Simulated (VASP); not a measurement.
# GdBe3P (Pm-3m) in VASP: single point with PBE

Aim: the single point of GdBe3P with PBE.

Everything below comes from runs of VASP 6.6.1. Logs are shortened: lines on timing, memory, paths and dates and some standing lists are left out, and cuts for length are marked.

**1. The cell of the first run**

The structure is cubic, space group Pm-3m (No. 221). Conventional cell: a = 4.859 Å, b = 4.859 Å, c = 4.859 Å, α = 90.00°, β = 90.00°, γ = 90.00°. Gd (site symmetry m-3m) has 6 Be at 2.43 Å within 3.2 Å. Within 3.2 Å of Be (site symmetry 4/mmm) lie 2 Gd at 2.43 Å. P (site symmetry m-3m) has 12 Be at 3.44 Å and 8 Gd at 4.21 Å within 4.5 Å.

The cell was built from a structure type or drawn by symmetry, and may not be a known phase.

**2. Single point, PBE, collinear spin, ferromagnetic start**

File INCAR:

```
SYSTEM = GdBe3P
ALGO = Normal ; EDIFF = 1E-6
ENCUT = 520 ; GGA = PE
ISIF = 2 ; ISMEAR = 0
ISPIN = 2 ; LASPH = .TRUE.
LCHARG = .FALSE. ; LMAXMIX = 6
LORBIT = 11 ; LREAL = .FALSE.
LWAVE = .FALSE. ; MAGMOM = 7.83 0.16 0.16 0.16 0
NBANDS = 26 ; NELM = 150
PREC = Accurate ; SIGMA = 0.1
```

File KPOINTS:

```
k-points
0
G
  8 8 8
  0 0 0
```

File POSCAR:

```
GdBe3P
1.0
    4.8585378869      0.0000000000      0.0000000000
    0.0000000000      4.8585378869      0.0000000000
    0.0000000000      0.0000000000      4.8585378869
Gd Be P
1 3 1
Direct
    0.5000000000      0.5000000000      0.5000000000
    0.5000000000      0.5000000000      0.0000000000
    0.0000000000      0.5000000000      0.5000000000
    0.5000000000      0.0000000000      0.5000000000
    0.0000000000      0.0000000000      0.0000000000
```

Potentials or basis: VASP PAW PBE potentials, release 64 (Gd, Be, P).

Command:

```sh
> cat potpaw_PBE.64/Gd/POTCAR potpaw_PBE.64/Be/POTCAR potpaw_PBE.64/P/POTCAR > POTCAR
> mpirun -np 1 vasp_std > vasp.out
```

OUTCAR:

```text
SYSTEM = GdBe3P
   EDIFF = 1E-6
   ENCUT = 520
   GGA = PE
   ISIF = 2
   ISMEAR = 0
   ISPIN = 2
   LASPH = .TRUE.
   LORBIT = 11
   LREAL = .FALSE.
   NELM = 150
   PREC = Accurate

 ion  position               nearest neighbor table
   1  0.500  0.500  0.500-   2 2.43   3 2.43   4 2.43   2 2.43   4 2.43   3 2.43
   2  0.500  0.500  0.000-   1 2.43   1 2.43
   3  0.000  0.500  0.500-   1 2.43   1 2.43
   4  0.500  0.000  0.500-   1 2.43   1 2.43
   5  0.000  0.000  0.000-

  LATTYP: Found a simple cubic cell.
 ALAT       =     4.8585378869

  Lattice vectors:

 A1 = (   4.8585378869,   0.0000000000,   0.0000000000)
 A2 = (   0.0000000000,   4.8585378869,   0.0000000000)
 A3 = (   0.0000000000,   0.0000000000,   4.8585378869)

Analysis of symmetry for initial positions (statically):
=====================================================================
 Subroutine PRICEL returns:
 Original cell was already a primitive cell.

 Routine SETGRP: Setting up the symmetry group for a
 simple cubic supercell.

 Subroutine GETGRP returns: Found 48 space group operations
 (whereof 48 operations were pure point group operations)
 out of a pool of 48 trial point group operations.

The static configuration has the point symmetry O_h .

Analysis of symmetry for dynamics (positions and initial velocities):
=====================================================================
 Subroutine PRICEL returns:
 Original cell was already a primitive cell.

 Routine SETGRP: Setting up the symmetry group for a
 simple cubic supercell.

 Subroutine GETGRP returns: Found 48 space group operations
 (whereof 48 operations were pure point group operations)
 out of a pool of 48 trial point group operations.

The dynamic configuration has the point symmetry O_h .

Analysis of structural, dynamic, and magnetic symmetry:
=====================================================================
 Subroutine PRICEL returns:
 Original cell was already a primitive cell.

 Routine SETGRP: Setting up the symmetry group for a
 simple cubic supercell.

 Subroutine GETGRP returns: Found 48 space group operations
 (whereof 48 operations were pure point group operations)
 out of a pool of 48 trial point group operations.

The overall configuration has the point symmetry O_h .

 Subroutine INISYM returns: Found 48 space group operations
 (whereof 48 operations are pure point group operations),
 and found     1 'primitive' translations

----------------------------------------------------------------------------------------

                                     Primitive cell

  volume of cell :     114.6877

  direct lattice vectors                    reciprocal lattice vectors
     4.858537887  0.000000000  0.000000000     0.205823238  0.000000000  0.000000000
     0.000000000  4.858537887  0.000000000     0.000000000  0.205823238  0.000000000
     0.000000000  0.000000000  4.858537887     0.000000000  0.000000000  0.205823238

  length of vectors
     4.858537887  4.858537887  4.858537887     0.205823238  0.205823238  0.205823238

  position of ions in fractional coordinates (direct lattice)
     0.500000000  0.500000000  0.500000000
     0.500000000  0.500000000  0.000000000
     0.000000000  0.500000000  0.500000000
     0.500000000  0.000000000  0.500000000
     0.000000000  0.000000000  0.000000000

  ion indices of the primitive-cell ions
   primitive index   ion index
                 1           1
                 2           2
                 3           3
                 4           4
                 5           5

----------------------------------------------------------------------------------------

 KPOINTS: k-points

Automatic generation of k-mesh.
 Grid dimensions read from file:
 generate k-points for:    8    8    8

 Generating k-lattice:

  Cartesian coordinates                     Fractional coordinates (reciprocal lattice)
     0.025727905  0.000000000  0.000000000     0.125000000  0.000000000  0.000000000
     0.000000000  0.025727905  0.000000000     0.000000000  0.125000000  0.000000000
     0.000000000  0.000000000  0.025727905     0.000000000  0.000000000  0.125000000

  Length of vectors
     0.025727905  0.025727905  0.025727905

  Shift w.r.t. Gamma in fractional coordinates (k-lattice)
     0.000000000  0.000000000  0.000000000

 Subroutine IBZKPT returns following result:
 ===========================================

 Found     35 irreducible k-points:

 Following reciprocal coordinates:
            Coordinates               Weight
  0.000000  0.000000  0.000000      1.000000
  0.125000  0.000000  0.000000      6.000000
  0.250000  0.000000  0.000000      6.000000
  0.375000  0.000000  0.000000      6.000000
  0.500000  0.000000  0.000000      3.000000
  0.125000  0.125000  0.000000     12.000000
[... 16 lines left out ...]
  0.375000  0.375000  0.125000     24.000000
  0.500000  0.375000  0.125000     24.000000
 [... further k-points ...]
   k-points           NKPTS =     35   k-points in BZ     NKDIM =     35   number of bands    NBANDS=     26
   number of dos      NEDOS =    301   number of ions     NIONS =      5
   total plane-waves  NPLWV =  46656
   dimension x,y,z NGX =    36 NGY =   36 NGZ =   36
   dimension x,y,z NGXF=    72 NGYF=   72 NGZF=   72
   ions per type =               1   3   1
   NGX,Y,Z   is equivalent  to a cutoff of  12.32, 12.32, 12.32 a.u.
   NGXF,Y,Z  is equivalent  to a cutoff of  24.64, 24.64, 24.64 a.u.
 SYSTEM =  GdBe3P
   PREC   = accura    normal or accurate (medium, high low for compatibility)
   ISTART =      0    job   : 0-new  1-cont  2-samecut
   ICHARG =      2    charge: 1-file 2-atom 10-const
   ISPIN  =      2    spin polarized calculation?
   LNONCOLLINEAR =      F non collinear calculations
   LSORBIT =      F    spin-orbit coupling
   LASPH  =      T    aspherical Exc in radial PAW
   ENCUT  =  520.0 eV  38.22 Ry    6.18 a.u.   9.03  9.03  9.03*2*pi/ulx,y,z
   NELM   =    150;   NELMIN=  2; NELMDL= -5     # of ELM steps
   EDIFF  = 0.1E-05   stopping-criterion for ELM
   LREAL  =      F    real-space projection
   EDIFFG = 0.1E-04   stopping-criterion for IOM
   NSW    =      0    number of steps for IOM
   IBRION =     -1    ionic relax: 0-MD 1-quasi-New 2-CG
   NFREE  =      0    steps in history (QN), initial steepest desc. (CG)
   ISIF   =      2    stress and relaxation
   ISYM   =      2    0-nonsym 1-usesym 2-fastsym
   POTIM  = 0.5000    time-step for ionic-motion
   TEBEG  =    0.0;   TEEND  =   0.0 temperature during run
   PSTRESS=    0.0 pullay stress
   NELECT =      29.0000    total number of electrons
   NUPDOWN=      -1.0000    fix difference up-down
   EMIN   =  10.00;   EMAX   =-10.00  energy-range for DOS
   EFERMI =   0.00;   METHOD = LEGACY
   ISMEAR =     0;   SIGMA  =   0.10  broadening in eV -4-tet -1-fermi 0-gaus
   EFERMI_NEDOS =   21; number of points for ismear=-14 and -15
   IALGO  =     38    algorithm
   IMIX   =      4    mixing-type and parameters
     AMIX     =   0.40;   BMIX     =  1.00
     AMIX_MAG =   1.60;   BMIX_MAG =  1.00
  volume/ion in A,a.u.               =      22.94       154.79
  Fermi-wavevector in a.u.,A,eV,Ry     =   1.035226  1.956294 14.581271  1.071693
  Thomas-Fermi vector in A             =   2.169559
   LORBIT       =     11    0 simple, 1 ext, 2 COOP (PROOUT), +10 PAW based schemes
   GGA     = PE    functional components
   LHFCALC =     F    Hartree Fock is set to
   AEXX    =    0.0000 exact exchange contribution
   IVDW    =     0    specifies the selected vdW correction
   LEPSILON=     F    determine dielectric tensor
   LRPA    =     F    only Hartree local field effects (RPA)
 spin polarized calculation
 Gauss-broadening in eV      SIGMA  =   0.10
  energy-cutoff  :      520.00
  volume of cell :      114.69
 maximum number of plane-waves:      3136
   NGX = 19   NGY = 19   NGZ = 19

 number of electron      28.9999983 magnetization       8.1052004

 Free energy of the ion-electron system (eV)
  ---------------------------------------------------
  ext. energy  EPLUGINS =         0.00000000
  ---------------------------------------------------
  free energy    TOTEN  =       -17.65480144 eV

  energy without entropy =      -17.64106748  energy(sigma->0) =      -17.64793446

 E-fermi :   1.5380     XC(G=0):  -8.6530

 val. band max:        1.5175927549   @ k =   0.2500   0.0000   0.0000
 cond. band min:       1.5648639375   @ k =   0.3750   0.2500   0.1250
 fundamental gap:      0.0472711826
 Fermi energy:         1.5380264136

 spin component 1

 k-point     1 :       0.0000    0.0000    0.0000
  band No.  band energies     occupation
      1     -43.0349      1.00000
      2     -20.6197      1.00000
      3     -20.6197      1.00000
      4     -20.6197      1.00000
      5      -7.6029      1.00000
      6      -2.9095      1.00000
[... 685 lines left out ...]
     25       5.8989      0.00000
     26       6.1109      0.00000

 [... further k-points ...]

 spin component 2

 k-point     1 :       0.0000    0.0000    0.0000
  band No.  band energies     occupation
      1     -39.7120      1.00000
      2     -18.2137      1.00000
      3     -18.2137      1.00000
      4     -18.2137      1.00000
      5      -7.6825      1.00000
      6      -1.8176      1.00000
[... 685 lines left out ...]
     25       6.1391      0.00000
     26       6.4104      0.00000

 [... further k-points ...]

------------------------ aborting loop because EDIFF is reached ----------------------------------------

  FORCE on cell =-STRESS in cart. coord.  units (eV):
  Direction    XX          YY          ZZ          XY          YZ          ZX
  --------------------------------------------------------------------------------------
  -------------------------------------------------------------------------------------
  Total        0.0379529      0.0379529      0.0379529      0.0000000      0.0000000     -0.0000000
  in kB        0.5301989      0.5301989      0.5301989      0.0000000      0.0000000     -0.0000000
  external PRESSURE =       0.5301989 kB  Pullay stress =       0.0000000 kB

 VOLUME and BASIS-vectors are now :
 -----------------------------------------------------------------------------
  energy-cutoff  :      520.00
  volume of cell :      114.69
      direct lattice vectors                 reciprocal lattice vectors
     4.858537887  0.000000000  0.000000000     0.205823238  0.000000000  0.000000000
     0.000000000  4.858537887  0.000000000     0.000000000  0.205823238  0.000000000
     0.000000000  0.000000000  4.858537887     0.000000000  0.000000000  0.205823238

 POSITION                                       TOTAL-FORCE (eV/Angst)
 -----------------------------------------------------------------------------------
      2.42927      2.42927      2.42927         0.000000      0.000000      0.000000
      2.42927      2.42927      0.00000         0.000000      0.000000      0.000000
      0.00000      2.42927      2.42927         0.000000      0.000000      0.000000
      2.42927      0.00000      2.42927         0.000000      0.000000      0.000000
      0.00000      0.00000      0.00000         0.000000      0.000000      0.000000
 -----------------------------------------------------------------------------------
    total drift:                                0.000000      0.000000      0.000000

  FREE ENERGIE OF THE ION-ELECTRON SYSTEM (eV)
  ---------------------------------------------------
  free  energy   TOTEN  =       -17.6548014427 eV

  energy  without entropy=      -17.6410674797  energy(sigma->0) =      -17.64793446

 total charge

# of ion       s       p       d       f       tot
--------------------------------------------------
    1        2.093   5.507   0.984   6.918  15.502
    2        0.535   0.316   0.000   0.000   0.850
    3        0.535   0.316   0.000   0.000   0.850
    4        0.535   0.316   0.000   0.000   0.850
    5        1.173   1.075   0.000   0.000   2.247
--------------------------------------------------
tot          4.870   7.529   0.984   6.918  20.300

 magnetization (x)

# of ion       s       p       d       f       tot
--------------------------------------------------
    1        0.025  -0.071   0.386   6.824   7.165
    2       -0.004   0.106   0.000   0.000   0.102
    3       -0.004   0.106   0.000   0.000   0.102
    4       -0.004   0.106   0.000   0.000   0.102
    5        0.008  -0.058   0.000   0.000  -0.050
--------------------------------------------------
tot          0.022   0.190   0.386   6.824   7.421
```

Run time: 5.5 min. Hardware: 1 thread of Intel Xeon Platinum 8488C (Sapphire Rapids), shared host; peak memory 0.37 GiB.

What came out:

| Item | Value |
| --- | --- |
| Free energy | -17.6548 eV |
| Pressure | 0.1 GPa |
| Net moment | 8.11 μB per cell |
| Site moments | Gd +7.17; Be +0.10; P -0.05 μB |
| Valence electrons inside the program's atomic spheres | Gd 15.50; Be 0.85; P 2.25 |

Caveat: spin-orbit coupling is left out, which moves the levels of the heavy elements; a cell with one magnetic atom can't hold antiferromagnetic order, which such compounds often take; semilocal functionals describe open f shells poorly, which spoils levels, moments and volumes. The state reached can hang on the start; a lower one may exist.
